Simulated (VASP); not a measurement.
# TaSi2 (P6_222) in VASP: single point with PBE

Aim: the single point of TaSi2 with PBE.

All numbers are computed with VASP 6.6.1; they aren't measurements. Logs are shortened: lines on timing, memory, paths and dates and some standing lists are left out, and cuts for length are marked.

### Step 1. The cell of the first run

Symmetry: P6_222, No. 180, hexagonal system. The conventional cell has a = 4.806 Å, b = 4.806 Å, c = 6.597 Å, α = 90.00°, β = 90.00°, γ = 120.00°. Within 3.5 Å of Ta (site symmetry 222) lie 10 Si at 2.62 to 2.84 Å and 4 Ta at 3.26 Å. Within 3.4 Å of Si (site symmetry 2) lie 9 Si at 2.57 to 3.34 Å and 5 Ta at 2.62 to 2.84 Å.

### Step 2. Single point, PBE

INCAR reads:

```
SYSTEM = TaSi2
ALGO = Normal
EDIFF = 1E-7
ENCUT = 520
GGA = PE
ISIF = 2
ISMEAR = 0
LASPH = .TRUE.
LCHARG = .FALSE.
LREAL = .FALSE.
LWAVE = .FALSE.
NBANDS = 38
NELM = 80
PREC = Accurate
SIGMA = 0.1
```

KPOINTS reads:

```
k-points
0
G
  12 12 6
  0 0 0
```

POSCAR reads:

```
TaSi2
1.0
    4.8055146185      0.0000000029      0.0000000000
   -2.4027573118      4.1616977364      0.0000000000
    0.0000000000      0.0000000000      6.5972349513
Ta Si
3 6
Direct
    0.0000000000      0.5000000000      0.1666666667
    0.5000000000      0.5000000000      0.8333333333
    0.5000000000      0.0000000000      0.5000000000
    0.8410818416      0.6821636832      0.5000000000
    0.1589181584      0.8410818416      0.8333333333
    0.6821636832      0.8410818416      0.1666666667
    0.1589181584      0.3178363168      0.5000000000
    0.8410818416      0.1589181584      0.8333333333
    0.3178363168      0.1589181584      0.1666666667
```

Potentials or basis: VASP PAW PBE potentials, release 64 (Ta_pv, Si).

Command:

```bash
cat potpaw_PBE.64/Ta_pv/POTCAR potpaw_PBE.64/Si/POTCAR > POTCAR
mpirun -np 1 vasp_std > vasp.out
```

OUTCAR:

```text
SYSTEM = TaSi2
   EDIFF = 1E-7
   ENCUT = 520
   GGA = PE
   ISIF = 2
   ISMEAR = 0
   LASPH = .TRUE.
   LREAL = .FALSE.
   NELM = 80
   PREC = Accurate

 ion  position               nearest neighbor table
   1  0.000  0.500  0.167-   4 2.62   7 2.62   5 2.62   8 2.62   9 2.74   6 2.74   9 2.74   6 2.74
                             6 2.84   9 2.84   3 3.26   3 3.26   2 3.26   2 3.26
   2  0.500  0.500  0.833-   4 2.62   7 2.62   6 2.62   9 2.62   8 2.74   5 2.74   5 2.74   8 2.74
                             8 2.84   5 2.84   3 3.26   3 3.26   1 3.26   1 3.26
   3  0.500  0.000  0.500-   5 2.62   8 2.62   6 2.62   9 2.62   7 2.74   4 2.74   7 2.74   4 2.74
                             7 2.84   4 2.84   1 3.26   1 3.26   2 3.26   2 3.26
   4  0.841  0.682  0.500-   5 2.57   6 2.57   2 2.62   1 2.62   7 2.65   3 2.74   3 2.74   3 2.84
                             7 2.84   7 2.84
   5  0.159  0.841  0.833-   4 2.57   9 2.57   3 2.62   1 2.62   8 2.65   2 2.74   2 2.74   2 2.84
                             8 2.84   8 2.84
   6  0.682  0.841  0.167-   4 2.57   8 2.57   3 2.62   2 2.62   9 2.65   1 2.74   1 2.74   1 2.84
                             9 2.84   9 2.84
   7  0.159  0.318  0.500-   8 2.57   9 2.57   2 2.62   1 2.62   4 2.65   3 2.74   3 2.74   3 2.84
                             4 2.84   4 2.84
   8  0.841  0.159  0.833-   7 2.57   6 2.57   3 2.62   1 2.62   5 2.65   2 2.74   2 2.74   2 2.84
                             5 2.84   5 2.84
   9  0.318  0.159  0.167-   7 2.57   5 2.57   3 2.62   2 2.62   6 2.65   1 2.74   1 2.74   1 2.84
                             6 2.84   6 2.84

  LATTYP: Found a hexagonal cell.
 ALAT       =     4.8055146185
 C/A-ratio  =     1.3728467136

  Lattice vectors:

 A1 = (   4.8055146185,   0.0000000029,   0.0000000000)
 A2 = (  -2.4027573118,   4.1616977364,   0.0000000000)
 A3 = (   0.0000000000,   0.0000000000,   6.5972349513)

Analysis of symmetry for initial positions (statically):
=====================================================================
 Subroutine PRICEL returns:
 Original cell was already a primitive cell.

 Routine SETGRP: Setting up the symmetry group for a
 hexagonal supercell.

 Subroutine GETGRP returns: Found 12 space group operations
 (whereof  4 operations were pure point group operations)
 out of a pool of 24 trial point group operations.

The static configuration has the point symmetry D_2 .
 The point group associated with its full space group is D_6 .

Analysis of symmetry for dynamics (positions and initial velocities):
=====================================================================
 Subroutine PRICEL returns:
 Original cell was already a primitive cell.

 Routine SETGRP: Setting up the symmetry group for a
 hexagonal supercell.

[... 132 lines left out ...]
   EMIN   =  10.00;   EMAX   =-10.00  energy-range for DOS
   EFERMI =   0.00;   METHOD = LEGACY
   ISMEAR =     0;   SIGMA  =   0.10  broadening in eV -4-tet -1-fermi 0-gaus
   EFERMI_NEDOS =   21; number of points for ismear=-14 and -15
   IALGO  =     38    algorithm
   IMIX   =      4    mixing-type and parameters
     AMIX     =   0.40;   BMIX     =  1.00
     AMIX_MAG =   1.60;   BMIX_MAG =  1.00
  volume/ion in A,a.u.               =      14.66        98.93
  Fermi-wavevector in a.u.,A,eV,Ry     =   1.237587  2.338700 20.838969  1.531621
  Thomas-Fermi vector in A             =   2.372148
   LORBIT       =      0    0 simple, 1 ext, 2 COOP (PROOUT), +10 PAW based schemes
   GGA     = PE    functional components
   LHFCALC =     F    Hartree Fock is set to
   AEXX    =    0.0000 exact exchange contribution
   IVDW    =     0    specifies the selected vdW correction
   LEPSILON=     F    determine dielectric tensor
   LRPA    =     F    only Hartree local field effects (RPA)
 non-spin polarized calculation
 Gauss-broadening in eV      SIGMA  =   0.10
  energy-cutoff  :      520.00
  volume of cell :      131.94
 maximum number of plane-waves:      3579
 NGX is ok and might be reduce to    36

 number of electron      57.0000007 magnetization

 Free energy of the ion-electron system (eV)
  ---------------------------------------------------
  ext. energy  EPLUGINS =         0.00000000
  ---------------------------------------------------
  free energy    TOTEN  =       -72.26325386 eV

  energy without entropy =      -72.24570040  energy(sigma->0) =      -72.25447713

 E-fermi :   9.2277     XC(G=0): -12.0154

 val. band max:        9.2164151451   @ k =   0.3333   0.0833   0.5000
 cond. band min:       9.2401482411   @ k =   0.1667  -0.0000   0.3333
 fundamental gap:      0.0237330959
 Fermi energy:         9.2276784998

 k-point     1 :       0.0000    0.0000    0.0000
  band No.  band energies     occupation
      1     -25.1878      2.00000
      2     -25.1831      2.00000
      3     -25.1831      2.00000
      4     -25.1170      2.00000
      5     -25.1170      2.00000
      6     -25.0294      2.00000
[... 973 lines left out ...]
     37      13.2178      0.00000
     38      13.3886      0.00000

 [... further k-points ...]

------------------------ aborting loop because EDIFF is reached ----------------------------------------

  FORCE on cell =-STRESS in cart. coord.  units (eV):
  Direction    XX          YY          ZZ          XY          YZ          ZX
  --------------------------------------------------------------------------------------
  -------------------------------------------------------------------------------------
  Total        0.0882053      0.0882053      0.0883175     -0.0000000      0.0000000      0.0000000
  in kB        1.0711065      1.0711065      1.0724689     -0.0000000      0.0000000      0.0000000
  external PRESSURE =       1.0715607 kB  Pullay stress =       0.0000000 kB

 VOLUME and BASIS-vectors are now :
 -----------------------------------------------------------------------------
  energy-cutoff  :      520.00
  volume of cell :      131.94
      direct lattice vectors                 reciprocal lattice vectors
     4.805514619  0.000000003  0.000000000     0.208094258  0.120143276  0.000000000
    -2.402757312  4.161697736  0.000000000    -0.000000000  0.240286552  0.000000000
     0.000000000  0.000000000  6.597234951     0.000000000  0.000000000  0.151578655

 POSITION                                       TOTAL-FORCE (eV/Angst)
 -----------------------------------------------------------------------------------
     -1.20138      2.08085      1.09954        -0.000000      0.000000     -0.000000
      1.20138      2.08085      5.49770        -0.000000      0.000000      0.000000
      2.40276      0.00000      3.29862        -0.000000      0.000000     -0.000000
      2.40276      2.83896      3.29862        -0.000000      0.003444     -0.000000
     -1.25723      3.50033      5.49770        -0.002983      0.001722      0.000000
      1.25723      3.50033      1.09954         0.002983      0.001722      0.000000
     -0.00000      1.32274      3.29862         0.000000     -0.003444     -0.000000
      3.65999      0.66137      5.49770         0.002983     -0.001722     -0.000000
      1.14553      0.66137      1.09954        -0.002983     -0.001722     -0.000000
 -----------------------------------------------------------------------------------
    total drift:                                0.000000     -0.000000     -0.000000

  FREE ENERGIE OF THE ION-ELECTRON SYSTEM (eV)
  ---------------------------------------------------
  free  energy   TOTEN  =       -72.2632538605 eV

  energy  without entropy=      -72.2457004033  energy(sigma->0) =      -72.25447713
```

Wall time 4.9 min (1 thread of Intel Xeon Platinum 8488C (Sapphire Rapids), shared host); peak memory 0.43 GiB.

Results:

```
Free energy            : -72.2633 eV
Pressure               : 0.1 GPa
Largest force          : 0.003 eV/Å
Band gap on the k mesh : zero (an odd number of electrons rules out a gap without spin polarisation)
```

Forces in eV/Å, atoms in the order of the input:
```
Ta   0.000  0.000  0.000
Ta   0.000  0.000  0.000
Ta   0.000  0.000  0.000
Si   0.000  0.003  0.000
Si  -0.003  0.002  0.000
Si   0.003  0.002  0.000
Si   0.000 -0.003  0.000
Si   0.003 -0.002  0.000
Si  -0.003 -0.002  0.000
```

Caveat: spin-orbit coupling is left out, which moves the levels of the heavy elements; an odd number of electrons without spin polarisation forces a metal; a magnetic or distorted state may lie lower.

The gap in the log of VASP goes by the Fermi energy; the results here count the filled bands.